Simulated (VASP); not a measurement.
# TaN (Fmmm) in VASP: notebook

The runs below take TaN through single point, with r2SCAN.

Everything below comes from runs of VASP 6.6.1. Logs are shortened: lines on timing, memory, paths and dates and some standing lists are left out, and cuts for length are marked.

## 1. The cell of the first run

It takes space group Fmmm (No. 69, orthorhombic). The conventional cell has a = 3.922 Å, b = 4.358 Å, c = 4.794 Å, α = 90.00°, β = 90.00°, γ = 90.00°. Within 2.6 Å of Ta (site symmetry mmm) lie 6 N at 1.96 to 2.40 Å. Within 2.6 Å of N (site symmetry mmm) lie 6 Ta at 1.96 to 2.40 Å.

## 2. Single point, r2SCAN (strain -0.1000 x Voigt [1, -1, 0, 0, 0, 0])

Input file POSCAR:

```
TaN
1.0
    0.0000000000      2.3969000000      2.1790000000
    1.9611000000      0.0000000000      2.1790000000
    1.9611000000      2.3969000000      0.0000000000
Ta N
1 1
Direct
    0.5000000000      0.5000000000      0.5000000000
    0.0000000000      0.0000000000      0.0000000000
```

Input file INCAR.step1:

```
PREC     = Accurate       # precision mode
ENCUT    = 520            # plane-wave cutoff, eV
ISMEAR   = 0              # smearing method
SIGMA    = 0.15           # smearing width, eV
LREAL    = False          # projectors in reciprocal space
LASPH    = True           # aspherical terms in the spheres
NELM     = 80             # most SCF steps
NBANDS   = 15             # bands
GGA      = PE             # functional
ALGO     = Normal         # electronic algorithm
EDIFF    = 1E-4           # SCF threshold, eV
LWAVE    = True           # write WAVECAR
LCHARG   = False          # write CHGCAR
```

Input file INCAR.step2:

```
PREC     = Accurate       # precision mode
ENCUT    = 520            # plane-wave cutoff, eV
EDIFF    = 1E-6           # SCF threshold, eV
ISMEAR   = 0              # smearing method
SIGMA    = 0.15           # smearing width, eV
LREAL    = False          # projectors in reciprocal space
LASPH    = True           # aspherical terms in the spheres
NELM     = 80             # most SCF steps
ALGO     = Normal         # electronic algorithm
ISIF     = 2              # what is computed and relaxed
LWAVE    = False          # write WAVECAR
LCHARG   = False          # write CHGCAR
METAGGA  = R2SCAN         # meta-GGA
LMIXTAU  = True         
NBANDS   = 15             # bands
ISTART   = 1
```

Input file KPOINTS:

```
regular mesh
0
Gamma
  18 18 18
```

Potentials or basis: VASP PAW PBE potentials, release 64 (Ta_pv, N).

Started as:

```bash
$ cat potpaw_PBE.64/Ta_pv/POTCAR potpaw_PBE.64/N/POTCAR > POTCAR
$ cp INCAR.step1 INCAR
$ mpirun -np 1 vasp_std > vasp.out
$ cp INCAR.step2 INCAR
$ mpirun -np 1 vasp_std > vasp.out
```

OUTCAR:

```text
PREC = Accurate
   ENCUT = 520
   EDIFF = 1E-6
   ISMEAR = 0
   LREAL = False
   LASPH = True
   NELM = 80
   ISIF = 2
   METAGGA = R2SCAN
   ISTART = 1

 ion  position               nearest neighbor table
   1  0.500  0.500  0.500-   2 1.96   2 1.96   2 2.18   2 2.18   2 2.40   2 2.40
   2  0.000  0.000  0.000-   1 1.96   1 1.96   1 2.18   1 2.18   1 2.40   1 2.40

  LATTYP: Found a face centered orthorhombic cell.
 ALAT       =     3.9222000000
 B/A-ratio  =     1.1111111111
 C/A-ratio  =     1.2222222222

  Lattice vectors:

 A1 = (   0.0000000000,   2.3969000000,  -2.1790000000)
 A2 = (   1.9611000000,   2.3969000000,   0.0000000000)
 A3 = (   1.9611000000,   0.0000000000,  -2.1790000000)

Analysis of symmetry for initial positions (statically):
=====================================================================
 Subroutine PRICEL returns:
 Original cell was already a primitive cell.

 Routine SETGRP: Setting up the symmetry group for a
 face centered orthorhombic supercell.

 Subroutine GETGRP returns: Found  8 space group operations
 (whereof  8 operations were pure point group operations)
 out of a pool of  8 trial point group operations.

The static configuration has the point symmetry D_2h.

Analysis of symmetry for dynamics (positions and initial velocities):
=====================================================================
 Subroutine PRICEL returns:
 Original cell was already a primitive cell.

 Routine SETGRP: Setting up the symmetry group for a
 face centered orthorhombic supercell.

 Subroutine GETGRP returns: Found  8 space group operations
 (whereof  8 operations were pure point group operations)
 out of a pool of  8 trial point group operations.

The dynamic configuration has the point symmetry D_2h.

 Subroutine INISYM returns: Found  8 space group operations
 (whereof  8 operations are pure point group operations),
 and found     1 'primitive' translations

----------------------------------------------------------------------------------------

                                     Primitive cell

  volume of cell :      20.4850

  direct lattice vectors                    reciprocal lattice vectors
     0.000000000  2.396900000  2.179000000    -0.254958952  0.208602779  0.229463056
     1.961100000  0.000000000  2.179000000     0.254958952 -0.208602779  0.229463056
     1.961100000  2.396900000  0.000000000     0.254958952  0.208602779 -0.229463056

  length of vectors
     3.239316380  2.931544680  3.096940881     0.401462925  0.401462925  0.401462925

  position of ions in fractional coordinates (direct lattice)
     0.500000000  0.500000000  0.500000000
     0.000000000  0.000000000  0.000000000

  ion indices of the primitive-cell ions
   primitive index   ion index
                 1           1
                 2           2

----------------------------------------------------------------------------------------

 KPOINTS: regular mesh

Automatic generation of k-mesh.
 Grid dimensions read from file:
 generate k-points for:   18   18   18

 Generating k-lattice:

  Cartesian coordinates                     Fractional coordinates (reciprocal lattice)
    -0.014164386  0.011589043  0.012747948     0.055555556  0.000000000  0.000000000
     0.014164386 -0.011589043  0.012747948     0.000000000  0.055555556 -0.000000000
     0.014164386  0.011589043 -0.012747948     0.000000000 -0.000000000  0.055555556

  Length of vectors
     0.022303496  0.022303496  0.022303496

  Shift w.r.t. Gamma in fractional coordinates (k-lattice)
     0.000000000  0.000000000  0.000000000

 Subroutine IBZKPT returns following result:
 ===========================================

 Found    865 irreducible k-points:

 Following reciprocal coordinates:
            Coordinates               Weight
  0.000000  0.000000  0.000000      1.000000
  0.055556 -0.000000  0.000000      8.000000
  0.111111 -0.000000  0.000000      8.000000
  0.166667  0.000000  0.000000      8.000000
  0.222222  0.000000  0.000000      8.000000
  0.277778  0.000000  0.000000      8.000000
[... 16 lines left out ...]
 -0.277778  0.055556 -0.000000      8.000000
 -0.222222  0.055556  0.000000      8.000000
 [... further k-points ...]
   k-points           NKPTS =    865   k-points in BZ     NKDIM =    865   number of bands    NBANDS=     15
   number of dos      NEDOS =    301   number of ions     NIONS =      2
   total plane-waves  NPLWV =  13824
   dimension x,y,z NGX =    24 NGY =   24 NGZ =   24
   dimension x,y,z NGXF=    48 NGYF=   48 NGZF=   48
   ions per type =               1   1
   NGX,Y,Z   is equivalent  to a cutoff of  12.32, 13.61, 12.88 a.u.
   NGXF,Y,Z  is equivalent  to a cutoff of  24.63, 27.22, 25.77 a.u.
 SYSTEM =  unknown system
   PREC   = accura    normal or accurate (medium, high low for compatibility)
   ISTART =      1    job   : 0-new  1-cont  2-samecut
   ICHARG =      0    charge: 1-file 2-atom 10-const
   ISPIN  =      1    spin polarized calculation?
   LNONCOLLINEAR =      F non collinear calculations
   LSORBIT =      F    spin-orbit coupling
   LASPH  =      T    aspherical Exc in radial PAW
   ENCUT  =  520.0 eV  38.22 Ry    6.18 a.u.   6.02  5.45  5.76*2*pi/ulx,y,z
   NELM   =     80;   NELMIN=  2; NELMDL=  0     # of ELM steps
   EDIFF  = 0.1E-05   stopping-criterion for ELM
   LREAL  =      F    real-space projection
   EDIFFG = 0.1E-04   stopping-criterion for IOM
   NSW    =      0    number of steps for IOM
   IBRION =     -1    ionic relax: 0-MD 1-quasi-New 2-CG
   NFREE  =      0    steps in history (QN), initial steepest desc. (CG)
   ISIF   =      2    stress and relaxation
   ISYM   =      2    0-nonsym 1-usesym 2-fastsym
   POTIM  = 0.5000    time-step for ionic-motion
   TEBEG  =    0.0;   TEEND  =   0.0 temperature during run
   PSTRESS=    0.0 pullay stress
   NELECT =      16.0000    total number of electrons
   NUPDOWN=      -1.0000    fix difference up-down
   EMIN   =  10.00;   EMAX   =-10.00  energy-range for DOS
   EFERMI =   0.00;   METHOD = LEGACY
   ISMEAR =     0;   SIGMA  =   0.15  broadening in eV -4-tet -1-fermi 0-gaus
   EFERMI_NEDOS =   21; number of points for ismear=-14 and -15
   IALGO  =     38    algorithm
   IMIX   =      4    mixing-type and parameters
     AMIX     =   0.40;   BMIX     =  1.00
     AMIX_MAG =   1.60;   BMIX_MAG =  1.00
  volume/ion in A,a.u.               =      10.24        69.12
  Fermi-wavevector in a.u.,A,eV,Ry     =   1.507657  2.849059 30.926443  2.273029
  Thomas-Fermi vector in A             =   2.618214
   LORBIT       =      0    0 simple, 1 ext, 2 COOP (PROOUT), +10 PAW based schemes
   METAGGA = R2SCAN    functional components
   LHFCALC =     F    Hartree Fock is set to
   AEXX    =    0.0000 exact exchange contribution
   IVDW    =     0    specifies the selected vdW correction
   LEPSILON=     F    determine dielectric tensor
   LRPA    =     F    only Hartree local field effects (RPA)
 non-spin polarized calculation
 Gauss-broadening in eV      SIGMA  =   0.15
  energy-cutoff  :      520.00
  volume of cell :       20.49
 maximum number of plane-waves:       574
   NGX = 11   NGY = 11   NGZ = 11

 number of electron      15.9999998 magnetization

 Free energy of the ion-electron system (eV)
  ---------------------------------------------------
  ext. energy  EPLUGINS =         0.00000000
  ---------------------------------------------------
  free energy    TOTEN  =       -58.71367664 eV

  energy without entropy =      -58.70456521  energy(sigma->0) =      -58.70912093

 E-fermi :   9.9291     XC(G=0): -14.6552

 val. band max:        9.9281837935   @ k =  -0.2778   0.2222   0.4444
 cond. band min:       9.9303490883   @ k =   0.3333   0.0556   0.0556
 fundamental gap:      0.0021652948
 Fermi energy:         9.9290946811

 k-point     1 :       0.0000    0.0000    0.0000
  band No.  band energies     occupation
      1     -26.9928      2.00000
      2     -26.9715      2.00000
      3     -26.8894      2.00000
      4     -10.4593      2.00000
      5       5.3635      2.00000
      6       5.5610      2.00000
      7       6.4634      2.00000
      8       6.6453      2.00000
      9       7.5139      2.00000
     10       8.0610      2.00000
     11       9.2360      2.00000
     12      10.0733      0.17392
     13      15.5699      0.00000
     14      19.9746      0.00000
     15      20.3704      0.00000

 k-point     2 :       0.0556   -0.0000    0.0000
  band No.  band energies     occupation
      1     -27.0156      2.00000
      2     -26.9784      2.00000
      3     -26.9018      2.00000
      4     -10.3692      2.00000
      5       4.9603      2.00000
      6       5.1500      2.00000
      7       6.0510      2.00000
      8       7.0385      2.00000
      9       7.8438      2.00000
     10       8.2767      2.00000
     11       9.2824      2.00000
     12      10.4247      0.00000
     13      15.8183      0.00000
     14      19.9746      0.00000
     15      20.6225      0.00000

 k-point     3 :       0.1111   -0.0000    0.0000
  band No.  band energies     occupation
      1     -27.1061      2.00000
      2     -26.9909      2.00000
      3     -26.9186      2.00000
      4     -10.1071      2.00000
      5       4.1046      2.00000
      6       4.4315      2.00000
      7       5.2971      2.00000
      8       7.6090      2.00000
      9       8.2697      2.00000
     10       8.9401      2.00000
     11       9.4782      1.99998
     12      11.3019      0.00000
     13      16.4897      0.00000
     14      19.9748      0.00000
     15      21.3191      0.00000

 k-point     4 :       0.1667    0.0000    0.0000
  band No.  band energies     occupation
      1     -27.2575      2.00000
      2     -27.0118      2.00000
      3     -26.9258      2.00000
      4      -9.6960      2.00000
      5       3.1299      2.00000
      6       3.7025      2.00000
      7       4.4156      2.00000
      8       8.2689      2.00000
      9       8.6932      2.00000
     10       9.4396      2.00000
     11      10.1900      0.01391
     12      12.4388      0.00000
     13      17.4119      0.00000
     14      19.9753      0.00000
     15      22.2572      0.00000
[... 307 lines left out ...]
 k-point    22 :      -0.3333    0.0556    0.0000
  band No.  band energies     occupation
      1     -27.8410      2.00000
      2     -27.1237      2.00000
      3     -26.9447      2.00000
      4      -7.6966      2.00000
      5       0.0350      2.00000
      6       1.7452      2.00000
      7       2.0496      2.00000
      8      10.0000      0.50386
      9      11.2017      0.00000
     10      12.1147      0.00000
     11      13.8846      0.00000
     12      15.1738      0.00000
     13      18.9712      0.00000
     14      19.9706      0.00000
     15      23.7160      0.00000

 k-point    23 :      -0.2778    0.0556   -0.0000
  band No.  band energies     occupation
      1     -27.6800      2.00000
      2     -27.0942      2.00000
      3     -26.9485      2.00000
      4      -8.2813      2.00000
      5       0.8712      2.00000
      6       2.1887      2.00000
      7       2.5122      2.00000
      8       9.5482      1.99967
      9      10.2715      0.00125
     10      11.2231      0.00000
     11      13.1296      0.00000
     12      14.1893      0.00000
     13      19.4566      0.00000
     14      19.9751      0.00000
     15      23.3908      0.00000

 k-point    24 :      -0.2222    0.0556    0.0000
  band No.  band energies     occupation
      1     -27.4989      2.00000
      2     -27.0591      2.00000
      3     -26.9513      2.00000
      4      -8.8800      2.00000
      5       1.7842      2.00000
      6       2.7872      2.00000
      7       3.0950      2.00000
      8       9.2001      2.00000
      9       9.4464      1.99999
     10      10.3609      0.00005
     11      12.1895      0.00000
     12      13.0189      0.00000
     13      19.2056      0.00000
     14      19.9784      0.00000
     15      23.3023      0.00000

 [... further k-points ...]

------------------------ aborting loop because EDIFF is reached ----------------------------------------

  FORCE on cell =-STRESS in cart. coord.  units (eV):
  Direction    XX          YY          ZZ          XY          YZ          ZX
  --------------------------------------------------------------------------------------
  -------------------------------------------------------------------------------------
  Total       16.3218153     -0.8723581      1.6272872      0.0000000      0.0000000      0.0000000
  in kB     1276.5627266    -68.2289195    127.2734761      0.0000000      0.0000000      0.0000000
  external PRESSURE =     445.2024277 kB  Pullay stress =       0.0000000 kB

 VOLUME and BASIS-vectors are now :
 -----------------------------------------------------------------------------
  energy-cutoff  :      520.00
  volume of cell :       20.49
      direct lattice vectors                 reciprocal lattice vectors
     0.000000000  2.396900000  2.179000000    -0.254958952  0.208602779  0.229463056
     1.961100000  0.000000000  2.179000000     0.254958952 -0.208602779  0.229463056
     1.961100000  2.396900000  0.000000000     0.254958952  0.208602779 -0.229463056

 POSITION                                       TOTAL-FORCE (eV/Angst)
 -----------------------------------------------------------------------------------
      1.96110      2.39690      2.17900         0.000000      0.000000      0.000000
      0.00000      0.00000      0.00000         0.000000     -0.000000      0.000000
 -----------------------------------------------------------------------------------
    total drift:                                0.000000     -0.000000     -0.000000

  FREE ENERGIE OF THE ION-ELECTRON SYSTEM (eV)
  ---------------------------------------------------
  free  energy   TOTEN  =       -58.7136766401 eV

  energy  without entropy=      -58.7045652117  energy(sigma->0) =      -58.70912093
```

It took 8.2 min on 1 thread of Intel Xeon 6975P-C (Granite Rapids), shared host; peak memory 0.38 GiB.

What came out:

* Free energy: -58.7137 eV
* Pressure: 44.5 GPa
* Band gap on the k mesh: zero (bands 8 and 9 overlap by 4.25 eV)

Levels at points of the mesh, in eV from the Fermi level:
```csv
k point,band 6,band 7,band 8,band 9,band 10,band 11
"(0.00, 0.00, 0.00)",-4.37,-3.47,-3.28,-2.42,-1.87,-0.69
"(0.50, 0.00, 0.00)",-8.63,-8.51,1.52,3.18,3.32,3.94
"(0.50, 0.50, 0.00)",-5.45,-5.24,-4.20,0.89,2.32,5.04
"(0.50, 0.00, 0.50)",-5.57,-4.89,-3.99,1.68,3.31,4.02
"(0.00, 0.50, 0.50)",-5.58,-5.57,-5.44,2.40,2.82,4.65
```

Caveat: the cell differs from its parent crystal (strain -0.1000 x Voigt [1, -1, 0, 0, 0, 0]); the stress differs along the axes, from -7 to 128 GPa; the PAW data sets were made with another functional, which shifts forces and pressure a little; spin-orbit coupling is left out, which moves the levels of the heavy elements.

## 3. Single point, r2SCAN (strain +0.0875 x Voigt [1, -1, 0, 0, 0, 0])

Input file POSCAR:

```
TaN
1.0
    0.0000000000      1.9883375000      2.1790000000
    2.3696625000      0.0000000000      2.1790000000
    2.3696625000      1.9883375000      0.0000000000
Ta N
1 1
Direct
    0.5000000000      0.5000000000      0.5000000000
    0.0000000000      0.0000000000      0.0000000000
```

Input file INCAR.step1:

```
PREC = Accurate
ENCUT = 520
ISMEAR = 0
SIGMA = 0.15
LREAL = F
LASPH = T
NELM = 100
NBANDS = 15
GGA = PE
ALGO = Normal
EDIFF = 1E-4
LWAVE = T
LCHARG = F
```

Input file INCAR.step2:

```
PREC = Accurate
ENCUT = 520
EDIFF = 1E-6
ISMEAR = 0
SIGMA = 0.15
LREAL = F
LASPH = T
NELM = 100
ALGO = Normal
ISIF = 2
LWAVE = F
LCHARG = F
METAGGA = R2SCAN
LMIXTAU = T
NBANDS = 15
ISTART = 1
```

Input file KPOINTS:

```
Automatic mesh
0
Gamma
  18 18 18
```

Potentials or basis: VASP PAW PBE potentials, release 64 (Ta_pv, N).

Started as:

```bash
$ cat potpaw_PBE.64/Ta_pv/POTCAR potpaw_PBE.64/N/POTCAR > POTCAR
$ cp INCAR.step1 INCAR
$ mpirun -np 1 vasp_std > vasp.out
$ cp INCAR.step2 INCAR
$ mpirun -np 1 vasp_std > vasp.out
```

Run time: 8.1 min. Hardware: 1 thread of Intel Xeon 6975P-C (Granite Rapids), shared host; peak memory 0.37 GiB.

It converged, with:

- Free energy: -58.9308 eV
- Pressure: 36.8 GPa
- Band gap on the k mesh: zero (bands 8 and 9 overlap by 3.89 eV)

Stress tensor (GPa, compression positive):
```
 -8.43   0.00   0.00
  0.00 106.36   0.00
  0.00   0.00  12.39
```

Levels at points of the mesh, in eV from the Fermi level:
```csv
k point,band 5,band 6,band 7,band 8,band 9,band 10,band 11,band 12
"(0.00, 0.00, 0.00)",-4.53,-4.34,-3.61,-3.17,-2.08,-1.95,-0.92,0.19
"(0.50, 0.00, 0.00)",-11.11,-8.53,-8.44,1.55,2.93,3.13,3.99,5.98
"(0.50, 0.50, 0.00)",-7.14,-5.53,-5.24,-4.38,1.12,2.49,4.89,6.35
"(0.50, 0.00, 0.50)",-5.95,-5.84,-5.53,-5.39,2.36,2.95,4.53,5.95
"(0.00, 0.50, 0.50)",-7.87,-5.61,-4.90,-4.18,1.81,3.32,4.02,5.12
```

Caveat: the cell differs from its parent crystal (strain +0.0875 x Voigt [1, -1, 0, 0, 0, 0]); the stress differs along the axes, from -8 to 106 GPa; the PAW data sets were made with another functional, which shifts forces and pressure a little; spin-orbit coupling is left out, which moves the levels of the heavy elements.
